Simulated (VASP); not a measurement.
# BeZn3Te4 (P-43m) in VASP: a series of runs

Aim: see how the results for BeZn3Te4 move with the level of theory and the settings. Levels: PBE, r2SCAN. Tasks: relaxation of cell and atoms, single point.

Everything below comes from runs of VASP 6.6.1. Logs are shortened: lines on timing, memory, paths and dates and some standing lists are left out, and cuts for length are marked.

### 1 The cell of the first run

Symmetry: P-43m, No. 215, cubic system. Conventional cell: a = 5.744 Å, b = 5.744 Å, c = 5.744 Å, α = 90.00°, β = 90.00°, γ = 90.00°. Be (site symmetry -43m) has 4 Te at 2.49 Å within 3.3 Å. Zn (site symmetry -42m) has 4 Te at 2.49 Å within 3.3 Å. Te (site symmetry 3m) has 1 Be at 2.49 Å and 3 Zn at 2.49 Å within 3.3 Å.

### 2 Relaxation of cell and atoms, PBE

The input, INCAR:

```
SYSTEM = BeZn3Te4
PREC = Accurate
ENCUT = 600
EDIFF = 1E-7
ISMEAR = 0
SIGMA = 0.1
LREAL = .FALSE.
LASPH = .TRUE.
NELM = 120
ALGO = Normal
ISIF = 3
LWAVE = .FALSE.
LCHARG = .FALSE.
GGA = PE
IBRION = 2
NSW = 90
EDIFFG = -0.04
GGA_COMPAT = .FALSE.
NELMIN = 4
```

The input, KPOINTS:

```
Automatic mesh
0
G
  4 4 4
  0 0 0
```

The input, POSCAR:

```
BeZn3Te4
1.0
    5.7437385400      0.0000000000      0.0000000000
    0.0000000000      5.7437385400      0.0000000000
    0.0000000000      0.0000000000      5.7437385400
Be Zn Te
1 3 4
Direct
    0.5000000000      0.5000000000      0.5000000000
    0.0000000000      0.0000000000      0.5000000000
    0.0000000000      0.5000000000      0.0000000000
    0.5000000000      0.0000000000      0.0000000000
    0.2500000000      0.2500000000      0.2500000000
    0.2500000000      0.7500000000      0.7500000000
    0.7500000000      0.2500000000      0.7500000000
    0.7500000000      0.7500000000      0.2500000000
```

Potentials or basis: VASP PAW PBE potentials, release 64 (Be, Zn, Te).

Started as:

```console
> cat potpaw_PBE.64/Be/POTCAR potpaw_PBE.64/Zn/POTCAR potpaw_PBE.64/Te/POTCAR > POTCAR
> mpirun -np 1 vasp_std > vasp.out
```

OUTCAR:

```text
SYSTEM = BeZn3Te4
   PREC = Accurate
   ENCUT = 600
   EDIFF = 1E-7
   ISMEAR = 0
   LREAL = .FALSE.
   LASPH = .TRUE.
   NELM = 120
   ISIF = 3
   GGA = PE
   IBRION = 2
   NSW = 90
   EDIFFG = -0.04
   NELMIN = 4

 ion  position               nearest neighbor table
   1  0.500  0.500  0.500-   5 2.49   6 2.49   7 2.49   8 2.49
   2  0.000  0.000  0.500-   5 2.49   6 2.49   7 2.49   8 2.49
   3  0.000  0.500  0.000-   5 2.49   6 2.49   7 2.49   8 2.49
   4  0.500  0.000  0.000-   5 2.49   6 2.49   7 2.49   8 2.49
   5  0.250  0.250  0.250-   1 2.49   2 2.49   3 2.49   4 2.49
   6  0.250  0.750  0.750-   1 2.49   2 2.49   3 2.49   4 2.49
   7  0.750  0.250  0.750-   1 2.49   2 2.49   3 2.49   4 2.49
   8  0.750  0.750  0.250-   1 2.49   2 2.49   3 2.49   4 2.49

  LATTYP: Found a simple cubic cell.
 ALAT       =     5.7437385400

  Lattice vectors:

 A1 = (   5.7437385400,   0.0000000000,   0.0000000000)
 A2 = (   0.0000000000,   5.7437385400,   0.0000000000)
 A3 = (   0.0000000000,   0.0000000000,   5.7437385400)

Analysis of symmetry for initial positions (statically):
=====================================================================
 Subroutine PRICEL returns:
 Original cell was already a primitive cell.

 Routine SETGRP: Setting up the symmetry group for a
 simple cubic supercell.

 Subroutine GETGRP returns: Found 24 space group operations
 (whereof 24 operations were pure point group operations)
 out of a pool of 48 trial point group operations.

The static configuration has the point symmetry T_d .

Analysis of symmetry for dynamics (positions and initial velocities):
=====================================================================
 Subroutine PRICEL returns:
 Original cell was already a primitive cell.

 Routine SETGRP: Setting up the symmetry group for a
 simple cubic supercell.

 Subroutine GETGRP returns: Found 24 space group operations
 (whereof 24 operations were pure point group operations)
 out of a pool of 48 trial point group operations.

The dynamic configuration has the point symmetry T_d .

 Subroutine INISYM returns: Found 24 space group operations
 (whereof 24 operations are pure point group operations),
 and found     1 'primitive' translations

----------------------------------------------------------------------------------------

                                     Primitive cell

  volume of cell :     189.4890

  direct lattice vectors                    reciprocal lattice vectors
     5.743738540  0.000000000  0.000000000     0.174102632  0.000000000  0.000000000
     0.000000000  5.743738540  0.000000000     0.000000000  0.174102632  0.000000000
     0.000000000  0.000000000  5.743738540     0.000000000  0.000000000  0.174102632

  length of vectors
     5.743738540  5.743738540  5.743738540     0.174102632  0.174102632  0.174102632

  position of ions in fractional coordinates (direct lattice)
     0.500000000  0.500000000  0.500000000
     0.000000000  0.000000000  0.500000000
     0.000000000  0.500000000  0.000000000
     0.500000000  0.000000000  0.000000000
     0.250000000  0.250000000  0.250000000
     0.250000000  0.750000000  0.750000000
     0.750000000  0.250000000  0.750000000
     0.750000000  0.750000000  0.250000000

  ion indices of the primitive-cell ions
   primitive index   ion index
                 1           1
                 2           2
                 3           3
                 4           4
                 5           5
                 6           6
                 7           7
                 8           8

----------------------------------------------------------------------------------------

 KPOINTS: Automatic mesh

Automatic generation of k-mesh.
 Grid dimensions read from file:
 generate k-points for:    4    4    4

 Generating k-lattice:

  Cartesian coordinates                     Fractional coordinates (reciprocal lattice)
     0.043525658  0.000000000  0.000000000     0.250000000  0.000000000  0.000000000
     0.000000000  0.043525658  0.000000000     0.000000000  0.250000000  0.000000000
     0.000000000  0.000000000  0.043525658     0.000000000  0.000000000  0.250000000

  Length of vectors
     0.043525658  0.043525658  0.043525658

  Shift w.r.t. Gamma in fractional coordinates (k-lattice)
     0.000000000  0.000000000  0.000000000

 Subroutine IBZKPT returns following result:
 ===========================================

 Found     10 irreducible k-points:

 Following reciprocal coordinates:
            Coordinates               Weight
  0.000000  0.000000  0.000000      1.000000
  0.250000  0.000000  0.000000      6.000000
  0.500000  0.000000  0.000000      3.000000
  0.250000  0.250000  0.000000     12.000000
  0.500000  0.250000  0.000000     12.000000
  0.500000  0.500000  0.000000      3.000000
  0.250000  0.250000  0.250000      8.000000
  0.500000  0.250000  0.250000     12.000000
  0.500000  0.500000  0.250000      6.000000
  0.500000  0.500000  0.500000      1.000000
   k-points           NKPTS =     10   k-points in BZ     NKDIM =     10   number of bands    NBANDS=     37
   number of dos      NEDOS =    301   number of ions     NIONS =      8
   total plane-waves  NPLWV = 110592
   dimension x,y,z NGX =    48 NGY =   48 NGZ =   48
   dimension x,y,z NGXF=    96 NGYF=   96 NGZF=   96
   ions per type =               1   3   4
   NGX,Y,Z   is equivalent  to a cutoff of  13.89, 13.89, 13.89 a.u.
   NGXF,Y,Z  is equivalent  to a cutoff of  27.79, 27.79, 27.79 a.u.
 SYSTEM =  BeZn3Te4
   PREC   = accura    normal or accurate (medium, high low for compatibility)
   ISTART =      0    job   : 0-new  1-cont  2-samecut
   ICHARG =      2    charge: 1-file 2-atom 10-const
   ISPIN  =      1    spin polarized calculation?
   LNONCOLLINEAR =      F non collinear calculations
   LSORBIT =      F    spin-orbit coupling
   LASPH  =      T    aspherical Exc in radial PAW
   ENCUT  =  600.0 eV  44.10 Ry    6.64 a.u.  11.47 11.47 11.47*2*pi/ulx,y,z
   NELM   =    120;   NELMIN=  4; NELMDL= -5     # of ELM steps
   EDIFF  = 0.1E-06   stopping-criterion for ELM
   LREAL  =      F    real-space projection
   EDIFFG = -.4E-01   stopping-criterion for IOM
   NSW    =     90    number of steps for IOM
   IBRION =      2    ionic relax: 0-MD 1-quasi-New 2-CG
   NFREE  =      1    steps in history (QN), initial steepest desc. (CG)
   ISIF   =      3    stress and relaxation
   ISYM   =      2    0-nonsym 1-usesym 2-fastsym
   POTIM  = 0.5000    time-step for ionic-motion
   TEBEG  =    0.0;   TEEND  =   0.0 temperature during run
   PSTRESS=    0.0 pullay stress
   NELECT =      62.0000    total number of electrons
   NUPDOWN=      -1.0000    fix difference up-down
   EMIN   =  10.00;   EMAX   =-10.00  energy-range for DOS
   EFERMI =   0.00;   METHOD = LEGACY
   ISMEAR =     0;   SIGMA  =   0.10  broadening in eV -4-tet -1-fermi 0-gaus
   EFERMI_NEDOS =   21; number of points for ismear=-14 and -15
   IALGO  =     38    algorithm
   IMIX   =      4    mixing-type and parameters
     AMIX     =   0.40;   BMIX     =  1.00
     AMIX_MAG =   1.60;   BMIX_MAG =  1.00
  volume/ion in A,a.u.               =      23.69       159.84
  Fermi-wavevector in a.u.,A,eV,Ry     =   1.128091  2.131783 17.314623  1.272589
  Thomas-Fermi vector in A             =   2.264780
   LORBIT       =      0    0 simple, 1 ext, 2 COOP (PROOUT), +10 PAW based schemes
   GGA     = PE    functional components
   LHFCALC =     F    Hartree Fock is set to
   AEXX    =    0.0000 exact exchange contribution
   IVDW    =     0    specifies the selected vdW correction
   LEPSILON=     F    determine dielectric tensor
   LRPA    =     F    only Hartree local field effects (RPA)
 conjugate gradient relaxation of ions
 non-spin polarized calculation
 Gauss-broadening in eV      SIGMA  =   0.10
  energy-cutoff  :      600.00
  volume of cell :      189.49
 maximum number of plane-waves:      6382
 NGX is ok and might be reduce to    48

--------------------------------------- Ionic step        1  -------------------------------------------

 number of electron      61.9999966 magnetization

 Free energy of the ion-electron system (eV)
  ---------------------------------------------------
  ext. energy  EPLUGINS =         0.00000000
  ---------------------------------------------------
  free energy    TOTEN  =       -21.75364875 eV

  energy without entropy =      -21.75364875  energy(sigma->0) =      -21.75364875

 E-fermi :   5.4875     XC(G=0):  -9.5368

 val. band max:        5.0239140060   @ k =   0.0000   0.0000   0.0000
 cond. band min:       6.9324198497   @ k =   0.0000   0.0000   0.0000
 fundamental gap:      1.9085058437
 Fermi energy:         5.4874918179

 k-point     1 :       0.0000    0.0000    0.0000
  band No.  band energies     occupation
      1      -7.8290      2.00000
      2      -6.1576      2.00000
      3      -6.1576      2.00000
      4      -6.1576      2.00000
      5      -2.5491      2.00000
      6      -2.5386      2.00000
[... 621 lines left out ...]
 POSITION                                       TOTAL-FORCE (eV/Angst)
 -----------------------------------------------------------------------------------
      3.02206      3.02206      3.02206        -0.000000      0.000000     -0.000000
      0.00000      0.00000      3.02206        -0.000000      0.000000     -0.000000
      0.00000      3.02206      0.00000         0.000000      0.000000      0.000000
      3.02206      0.00000     -0.00000        -0.000000     -0.000000      0.000000
      1.58252      1.58252      1.58252         0.016793      0.016793      0.016793
      1.58252      4.46160      4.46160         0.016793     -0.016793     -0.016793
      4.46160      1.58252      4.46160        -0.016793      0.016793     -0.016793
      4.46160      4.46160      1.58252        -0.016793     -0.016793      0.016793
 -----------------------------------------------------------------------------------
    total drift:                                0.000000      0.000000      0.000000

  FREE ENERGIE OF THE ION-ELECTRON SYSTEM (eV)
  ---------------------------------------------------
  free  energy   TOTEN  =       -23.0671845891 eV

  energy  without entropy=      -23.0671845891  energy(sigma->0) =      -23.06718459

--------------------------------------- Ionic step        7  -------------------------------------------

 number of electron      62.0000065 magnetization

 Free energy of the ion-electron system (eV)
  ---------------------------------------------------
  ext. energy  EPLUGINS =         0.00000000
  ---------------------------------------------------
  free energy    TOTEN  =       -23.06796582 eV

  energy without entropy =      -23.06796582  energy(sigma->0) =      -23.06796582

 E-fermi :   3.7070     XC(G=0):  -8.8335

 val. band max:        3.2623412712   @ k =   0.0000   0.0000   0.0000
 cond. band min:       4.8540806658   @ k =   0.0000   0.0000   0.0000
 fundamental gap:      1.5917393946
 Fermi energy:         3.7070075760

 k-point     1 :       0.0000    0.0000    0.0000
  band No.  band energies     occupation
      1      -8.4112      2.00000
      2      -7.1710      2.00000
      3      -7.1710      2.00000
      4      -7.1710      2.00000
      5      -3.4793      2.00000
      6      -3.4793      2.00000
[... 411 lines left out ...]
 POSITION                                       TOTAL-FORCE (eV/Angst)
 -----------------------------------------------------------------------------------
      3.02902      3.02902      3.02902         0.000000      0.000000      0.000000
      0.00000      0.00000      3.02902         0.000000      0.000000      0.000000
      0.00000      3.02902     -0.00000         0.000000      0.000000      0.000000
      3.02902     -0.00000     -0.00000         0.000000      0.000000      0.000000
      1.58795      1.58795      1.58795        -0.000152     -0.000152     -0.000152
      1.58795      4.47008      4.47008        -0.000152      0.000152      0.000152
      4.47008      1.58795      4.47008         0.000152     -0.000152      0.000152
      4.47008      4.47008      1.58795         0.000152      0.000152     -0.000152
 -----------------------------------------------------------------------------------
    total drift:                                0.000000      0.000000      0.000000

  FREE ENERGIE OF THE ION-ELECTRON SYSTEM (eV)
  ---------------------------------------------------
  free  energy   TOTEN  =       -23.0679658245 eV

  energy  without entropy=      -23.0679658245  energy(sigma->0) =      -23.06796582

 reached required accuracy - stopping structural energy minimisation
```

It took 13 min on 1 thread of Oxide Virtual Turin-like, shared host; peak memory 0.35 GiB.

What came out:

* Free energy: -23.0680 eV
* Relaxed volume: 27.79 Å³/atom
* Relaxed cell: a = 6.058 Å, b = 6.058 Å, c = 6.058 Å, α = 90.00°, β = 90.00°, γ = 90.00°
* Space group after relaxing (to 0.1 Å): P-43m (No. 215)
* Energy gained by relaxing: 164.3 meV/atom
* Ionic steps: 7
* Pressure after relaxing: -0.1 GPa
* Band gap on the k mesh: 1.59 eV

Step by step:
```csv
step,energy change (eV),largest force (eV/Å),pressure (GPa),volume (Å³)
1,0.0000,1.5048,11.43,189.49
2,-1.1016,0.3292,-2.94,239.69
3,-1.2305,0.5465,-0.43,224.90
4,-1.2808,0.3596,-0.21,223.32
5,-1.3135,0.0174,0.25,220.72
6,-1.3135,0.0291,0.23,220.80
7,-1.3143,0.0003,-0.10,222.33
```

Final structure:
```yaml
crystal:
  lattice:
    - [6.05804, 0.00000, 0.00000]
    - [0.00000, 6.05804, 0.00000]
    - [0.00000, 0.00000, 6.05804]
  atoms:
    - { symbol: Be, position: [0.50000, 0.50000, 0.50000] }
    - { symbol: Zn, position: [0.00000, 0.00000, 0.50000] }
    - { symbol: Zn, position: [0.00000, 0.50000, 0.00000] }
    - { symbol: Zn, position: [0.50000, 0.00000, 0.00000] }
    - { symbol: Te, position: [0.26212, 0.26212, 0.26212] }
    - { symbol: Te, position: [0.26212, 0.73788, 0.73788] }
    - { symbol: Te, position: [0.73788, 0.26212, 0.73788] }
    - { symbol: Te, position: [0.73788, 0.73788, 0.26212] }
```

Caveat: the volume moved by over 15 % at a fixed basis, so the end points are rough; spin-orbit coupling is left out, which moves the levels of the heavy elements.

### 3 Single point, r2SCAN

This run uses another cell than the first one, of 27.66 Å³/atom.

The input, POSCAR:

```
BeZn3Te4
1.0
    6.0482719730      0.0000000000      0.0000000000
    0.0000000000      6.0482719730      0.0000000000
    0.0000000000      0.0000000000      6.0482719730
Be Zn Te
1 3 4
Direct
    0.5000000000      0.5000000000      0.5000000000
    0.0000000000      0.0000000000      0.5000000000
    0.0000000000      0.5000000000      0.0000000000
    0.5000000000      0.0000000000      0.0000000000
    0.2623036529      0.2623036529      0.2623036529
    0.2623036529      0.7376963471      0.7376963471
    0.7376963471      0.2623036529      0.7376963471
    0.7376963471      0.7376963471      0.2623036529
```

The input, INCAR.step1:

```
SYSTEM = BeZn3Te4
  PREC = Accurate
  ENCUT = 660
  ISMEAR = 0
  SIGMA = 0.02
  LREAL = .False.
  LASPH = .True.
  NELM = 120
  NBANDS = 41
  GGA = PE
  ALGO = Normal
  EDIFF = 1E-5
  LWAVE = .True.
  LCHARG = .False.
  GGA_COMPAT = .False.
```

The input, INCAR.step2:

```
SYSTEM = BeZn3Te4
  PREC = Accurate
  ENCUT = 660
  EDIFF = 1E-6
  ISMEAR = 0
  SIGMA = 0.02
  LREAL = .False.
  LASPH = .True.
  NELM = 120
  ALGO = Normal
  ISIF = 2
  LWAVE = .False.
  LCHARG = .False.
  METAGGA = R2SCAN
  LMIXTAU = .True.
  NBANDS = 41
  ISTART = 1
  GGA_COMPAT = .False.
```

The input, KPOINTS:

```
Automatic mesh
0
Gamma
  6 6 6
  0 0 0
```

Potentials or basis: VASP PAW PBE potentials, release 64 (Be, Zn, Te).

Started as:

```console
> cat potpaw_PBE.64/Be/POTCAR potpaw_PBE.64/Zn/POTCAR potpaw_PBE.64/Te/POTCAR > POTCAR
> cp INCAR.step1 INCAR
> mpirun -np 1 vasp_std > vasp.out
> cp INCAR.step2 INCAR
> mpirun -np 1 vasp_std > vasp.out
```

It took 28 min on 1 thread of Oxide Virtual Turin-like, shared host; peak memory 0.53 GiB.

The run converged. Its results:

```yaml
Free_energy: -136.9451 eV
Pressure: -1.1 GPa
Largest_force: 0.164 eV/Å
Band_gap_on_the_k_mesh: 2.18 eV
```

Forces on the atoms (eV/Å):
```
Be   0.000  0.000  0.000
Zn   0.000  0.000  0.000
Zn   0.000  0.000  0.000
Zn   0.000  0.000  0.000
Te  -0.095 -0.095 -0.095
Te  -0.095  0.095  0.095
Te   0.095 -0.095  0.095
Te   0.095  0.095 -0.095
```

Levels at points of the mesh, in eV from the valence-band top:
| k point | band 29 | band 30 | band 31 | band 32 | band 33 | band 34 |
| --- | --- | --- | --- | --- | --- | --- |
| (0.00, 0.00, 0.00) | 0.00 | 0.00 | 0.00 | 2.18 | 2.35 | 2.35 |
| (0.50, 0.00, 0.00) | -1.49 | -1.10 | -1.10 | 2.99 | 3.11 | 4.04 |
| (0.50, 0.50, 0.00) | -1.13 | -1.01 | -0.57 | 3.18 | 3.90 | 3.90 |
| (0.50, 0.50, 0.50) | -0.78 | -0.69 | -0.69 | 2.23 | 2.23 | 2.23 |

Caveat: the PAW data sets were made with another functional, which shifts forces and pressure a little; spin-orbit coupling is left out, which moves the levels of the heavy elements.
